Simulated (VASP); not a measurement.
# NaCl (Fm-3m) in VASP: relaxation of the atoms with PBE

Aim: the relaxation of the atoms of NaCl with PBE.

Program: VASP 6.6.1. These are calculated values, not measurements. Logs are shortened: lines on timing, memory, paths and dates and some standing lists are left out, and cuts for length are marked.

## Step 1: The cell of the first run

The structure is cubic, space group Fm-3m (No. 225). The conventional cell has a = 5.829 Å, b = 5.829 Å, c = 5.829 Å, α = 90.00°, β = 90.00°, γ = 90.00°. Na (site symmetry m-3m) has 6 Cl at 2.91 Å within 3.8 Å. Cl (site symmetry m-3m) has 6 Na at 2.91 Å within 3.8 Å.

## Step 2: Relaxation of the atoms, PBE

The input, INCAR:

```
ALGO = Normal
EDIFF = 1E-7
EDIFFG = -0.03
ENCUT = 450
GGA = PE
GGA_COMPAT = False
IBRION = 2
ISIF = 2
ISMEAR = 1
LASPH = True
LCHARG = False
LREAL = False
LWAVE = False
NELM = 120
NELMIN = 4
NSW = 100
PREC = Accurate
SIGMA = 0.0637
```

The input, KPOINTS:

```
k-points
0
Gamma
  8 8 8
```

The input, POSCAR:

```
NaCl
1.0
    0.0000000000      2.9147380000      2.9147380000
    2.9147380000      0.0000000000      2.9147380000
    2.9147380000      2.9147380000      0.0000000000
Na Cl
1 1
Direct
    0.0000000000      0.0000000000      0.0000000000
    0.5000000000      0.5000000000      0.5000000000
```

Potentials or basis: VASP PAW PBE potentials, release 64 (Na_pv, Cl).

The run is started by

```console
> cat potpaw_PBE.64/Na_pv/POTCAR potpaw_PBE.64/Cl/POTCAR > POTCAR
> mpirun -np 1 vasp_std > vasp.out
```

OUTCAR:

```text
EDIFF = 1E-7
   EDIFFG = -0.03
   ENCUT = 450
   GGA = PE
   IBRION = 2
   ISIF = 2
   ISMEAR = 1
   LASPH = True
   LREAL = False
   NELM = 120
   NELMIN = 4
   NSW = 100
   PREC = Accurate

 ion  position               nearest neighbor table
   1  0.000  0.000  0.000-
   2  0.500  0.500  0.500-

  LATTYP: Found a face centered cubic cell.
 ALAT       =     5.8294760000

  Lattice vectors:

 A1 = (   0.0000000000,   2.9147380000,   2.9147380000)
 A2 = (   2.9147380000,   0.0000000000,   2.9147380000)
 A3 = (   2.9147380000,   2.9147380000,   0.0000000000)

Analysis of symmetry for initial positions (statically):
=====================================================================
 Subroutine PRICEL returns:
 Original cell was already a primitive cell.

 Routine SETGRP: Setting up the symmetry group for a
 face centered cubic supercell.

 Subroutine GETGRP returns: Found 48 space group operations
 (whereof 48 operations were pure point group operations)
 out of a pool of 48 trial point group operations.

The static configuration has the point symmetry O_h .

Analysis of symmetry for dynamics (positions and initial velocities):
=====================================================================
 Subroutine PRICEL returns:
 Original cell was already a primitive cell.

 Routine SETGRP: Setting up the symmetry group for a
 face centered cubic supercell.

 Subroutine GETGRP returns: Found 48 space group operations
 (whereof 48 operations were pure point group operations)
 out of a pool of 48 trial point group operations.

The dynamic configuration has the point symmetry O_h .

 Subroutine INISYM returns: Found 48 space group operations
 (whereof 48 operations are pure point group operations),
 and found     1 'primitive' translations

----------------------------------------------------------------------------------------

                                     Primitive cell

  volume of cell :      49.5255

  direct lattice vectors                    reciprocal lattice vectors
     0.000000000  2.914738000  2.914738000    -0.171542005  0.171542005  0.171542005
     2.914738000  0.000000000  2.914738000     0.171542005 -0.171542005  0.171542005
     2.914738000  2.914738000  0.000000000     0.171542005  0.171542005 -0.171542005

  length of vectors
     4.122062010  4.122062010  4.122062010     0.297119468  0.297119468  0.297119468

  position of ions in fractional coordinates (direct lattice)
     0.000000000  0.000000000  0.000000000
     0.500000000  0.500000000  0.500000000

  ion indices of the primitive-cell ions
   primitive index   ion index
                 1           1
                 2           2

----------------------------------------------------------------------------------------

 KPOINTS: k-points

Automatic generation of k-mesh.
 Grid dimensions read from file:
 generate k-points for:    8    8    8

 Generating k-lattice:

  Cartesian coordinates                     Fractional coordinates (reciprocal lattice)
    -0.021442751  0.021442751  0.021442751     0.125000000  0.000000000  0.000000000
     0.021442751 -0.021442751  0.021442751     0.000000000  0.125000000  0.000000000
     0.021442751  0.021442751 -0.021442751     0.000000000  0.000000000  0.125000000

  Length of vectors
     0.037139933  0.037139933  0.037139933

  Shift w.r.t. Gamma in fractional coordinates (k-lattice)
     0.000000000  0.000000000  0.000000000

 Subroutine IBZKPT returns following result:
 ===========================================

 Found     29 irreducible k-points:

 Following reciprocal coordinates:
            Coordinates               Weight
  0.000000  0.000000  0.000000      1.000000
  0.125000  0.000000  0.000000      8.000000
  0.250000  0.000000  0.000000      8.000000
  0.375000  0.000000  0.000000      8.000000
  0.500000  0.000000  0.000000      4.000000
  0.125000  0.125000  0.000000      6.000000
[... 16 lines left out ...]
  0.500000  0.250000  0.125000     48.000000
 -0.375000  0.250000  0.125000     24.000000
 [... further k-points ...]
   k-points           NKPTS =     29   k-points in BZ     NKDIM =     29   number of bands    NBANDS=     11
   number of dos      NEDOS =    301   number of ions     NIONS =      2
   total plane-waves  NPLWV =  27000
   dimension x,y,z NGX =    30 NGY =   30 NGZ =   30
   dimension x,y,z NGXF=    60 NGYF=   60 NGZF=   60
   ions per type =               1   1
   NGX,Y,Z   is equivalent  to a cutoff of  12.10, 12.10, 12.10 a.u.
   NGXF,Y,Z  is equivalent  to a cutoff of  24.20, 24.20, 24.20 a.u.
 SYSTEM =  unknown system
   PREC   = accura    normal or accurate (medium, high low for compatibility)
   ISTART =      0    job   : 0-new  1-cont  2-samecut
   ICHARG =      2    charge: 1-file 2-atom 10-const
   ISPIN  =      1    spin polarized calculation?
   LNONCOLLINEAR =      F non collinear calculations
   LSORBIT =      F    spin-orbit coupling
   LASPH  =      T    aspherical Exc in radial PAW
   ENCUT  =  450.0 eV  33.07 Ry    5.75 a.u.   7.13  7.13  7.13*2*pi/ulx,y,z
   NELM   =    120;   NELMIN=  4; NELMDL= -5     # of ELM steps
   EDIFF  = 0.1E-06   stopping-criterion for ELM
   LREAL  =      F    real-space projection
   EDIFFG = -.3E-01   stopping-criterion for IOM
   NSW    =    100    number of steps for IOM
   IBRION =      2    ionic relax: 0-MD 1-quasi-New 2-CG
   NFREE  =      1    steps in history (QN), initial steepest desc. (CG)
   ISIF   =      2    stress and relaxation
   ISYM   =      2    0-nonsym 1-usesym 2-fastsym
   POTIM  = 0.5000    time-step for ionic-motion
   TEBEG  =    0.0;   TEEND  =   0.0 temperature during run
   PSTRESS=    0.0 pullay stress
   NELECT =      14.0000    total number of electrons
   NUPDOWN=      -1.0000    fix difference up-down
   EMIN   =  10.00;   EMAX   =-10.00  energy-range for DOS
   EFERMI =   0.00;   METHOD = LEGACY
   ISMEAR =     1;   SIGMA  =   0.06  broadening in eV -4-tet -1-fermi 0-gaus
   EFERMI_NEDOS =   21; number of points for ismear=-14 and -15
   IALGO  =     38    algorithm
   IMIX   =      4    mixing-type and parameters
     AMIX     =   0.40;   BMIX     =  1.00
     AMIX_MAG =   1.60;   BMIX_MAG =  1.00
  volume/ion in A,a.u.               =      24.76       167.11
  Fermi-wavevector in a.u.,A,eV,Ry     =   1.074421  2.030362 15.706312  1.154381
  Thomas-Fermi vector in A             =   2.210249
   LORBIT       =      0    0 simple, 1 ext, 2 COOP (PROOUT), +10 PAW based schemes
   GGA     = PE    functional components
   LHFCALC =     F    Hartree Fock is set to
   AEXX    =    0.0000 exact exchange contribution
   IVDW    =     0    specifies the selected vdW correction
   LEPSILON=     F    determine dielectric tensor
   LRPA    =     F    only Hartree local field effects (RPA)
 conjugate gradient relaxation of ions
 non-spin polarized calculation
 Methfessel and Paxton  Order N= 1 SIGMA  =   0.06
  energy-cutoff  :      450.00
  volume of cell :       49.53
 maximum number of plane-waves:      1090
 NGX is ok and might be reduce to    30

 number of electron      14.0000002 magnetization

 Free energy of the ion-electron system (eV)
  ---------------------------------------------------
  ext. energy  EPLUGINS =         0.00000000
  ---------------------------------------------------
  free energy    TOTEN  =        -6.76184771 eV

  energy without entropy =       -6.76229669  energy(sigma->0) =       -6.76199737

 E-fermi :  -1.2455     XC(G=0):  -7.7515

 val. band max:       -1.2644868557   @ k =   0.0000   0.0000   0.0000
 cond. band min:       3.4842425309   @ k =   0.0000   0.0000   0.0000
 fundamental gap:      4.7487293866
 Fermi energy:        -1.2455309949

 k-point     1 :       0.0000    0.0000    0.0000
  band No.  band energies     occupation
      1     -22.2933      2.00000
      2     -22.2933      2.00000
      3     -22.2933      2.00000
      4     -13.7223      2.00000
      5      -1.2645      1.47980
      6      -1.2645      1.47980
      7      -1.2645      1.47979
      8       3.4842      0.00000
      9       9.7353      0.00000
     10       9.7353      0.00000
     11       9.7353      0.00000

 k-point     2 :       0.1250    0.0000    0.0000
  band No.  band energies     occupation
      1     -22.2959      2.00000
      2     -22.2935      2.00000
      3     -22.2935      2.00000
      4     -13.6873      2.00000
      5      -1.5792      2.00000
      6      -1.2973      1.98650
      7      -1.2973      1.98650
      8       3.9397      0.00000
      9       9.1803      0.00000
     10       9.9010      0.00000
     11       9.9010      0.00000

 k-point     3 :       0.2500    0.0000    0.0000
  band No.  band energies     occupation
      1     -22.3024      2.00000
      2     -22.2941      2.00000
      3     -22.2941      2.00000
      4     -13.6009      2.00000
      5      -2.2028      2.00000
      6      -1.3743      2.01488
      7      -1.3743      2.01488
      8       4.8949      0.00000
      9       8.5026      0.00000
     10       9.9144      0.00000
     11       9.9144      0.00000
[... 267 lines left out ...]
 k-point    23 :       0.5000    0.2500    0.1250
  band No.  band energies     occupation
      1     -22.3066      2.00000
      2     -22.2983      2.00000
      3     -22.2957      2.00000
      4     -13.4763      2.00000
      5      -2.5730      2.00000
      6      -1.8378      2.00000
      7      -1.5601      2.00000
      8       6.4964      0.00000
      9       7.9490      0.00000
     10       8.4304      0.00000
     11      10.2618      0.00000

 k-point    24 :      -0.3750    0.2500    0.1250
  band No.  band energies     occupation
      1     -22.3080      2.00000
      2     -22.2986      2.00000
      3     -22.2962      2.00000
      4     -13.4481      2.00000
      5      -2.6710      2.00000
      6      -1.9024      2.00000
      7      -1.6052      2.00000
      8       6.8033      0.00000
      9       7.7971      0.00000
     10       8.6318      0.00000
     11      10.0914      0.00000

 [... further k-points ...]

------------------------ aborting loop because EDIFF is reached ----------------------------------------

  FORCE on cell =-STRESS in cart. coord.  units (eV):
  Direction    XX          YY          ZZ          XY          YZ          ZX
  --------------------------------------------------------------------------------------
  -------------------------------------------------------------------------------------
  Total       -0.4757370     -0.4757370     -0.4757370      0.0000000      0.0000000     -0.0000000
  in kB      -15.3903669    -15.3903669    -15.3903669      0.0000000      0.0000000     -0.0000000
  external PRESSURE =     -15.3903669 kB  Pullay stress =       0.0000000 kB

 VOLUME and BASIS-vectors are now :
 -----------------------------------------------------------------------------
  energy-cutoff  :      450.00
  volume of cell :       49.53
      direct lattice vectors                 reciprocal lattice vectors
     0.000000000  2.914738000  2.914738000    -0.171542005  0.171542005  0.171542005
     2.914738000  0.000000000  2.914738000     0.171542005 -0.171542005  0.171542005
     2.914738000  2.914738000  0.000000000     0.171542005  0.171542005 -0.171542005

 POSITION                                       TOTAL-FORCE (eV/Angst)
 -----------------------------------------------------------------------------------
      0.00000      0.00000      0.00000         0.000000     -0.000000      0.000000
      2.91474      2.91474      2.91474        -0.000000      0.000000     -0.000000
 -----------------------------------------------------------------------------------
    total drift:                                0.000000      0.000000      0.000000

  FREE ENERGIE OF THE ION-ELECTRON SYSTEM (eV)
  ---------------------------------------------------
  free  energy   TOTEN  =        -6.7618477090 eV

  energy  without entropy=       -6.7622966876  energy(sigma->0) =       -6.76199737

 reached required accuracy - stopping structural energy minimisation
```

Wall time 14 s (1 thread of Intel Xeon 8481C, shared host); peak memory 0.16 GiB.

Results:

```
Free energy             : -6.7618 eV
Pressure after relaxing : -1.5 GPa
Band gap on the k mesh  : 4.75 eV
```

Final structure:
```xyz
2
Lattice="0.0000 2.9147 2.9147 2.9147 0.0000 2.9147 2.9147 2.9147 0.0000" Properties=species:S:1:pos:R:3 pbc="T T T"
Na    0.0000    0.0000    0.0000
Cl    2.9147    2.9147    2.9147
```

Levels at points of the mesh, in eV from the valence-band top:
```
           k point  band 4  band 5  band 6  band 7  band 8  band 9  band 10  band 11
(0.00, 0.00, 0.00)  -12.46    0.00    0.00    0.00    4.75   11.00    11.00    11.00
(0.50, 0.00, 0.00)  -12.21   -1.65   -0.21   -0.21    7.09    9.84    10.72    10.72
(0.50, 0.50, 0.00)  -12.17   -1.41   -0.51   -0.51    7.24    8.14    10.64    13.91
```

Caveat: the relaxation stopped at its first step, so nothing moved.
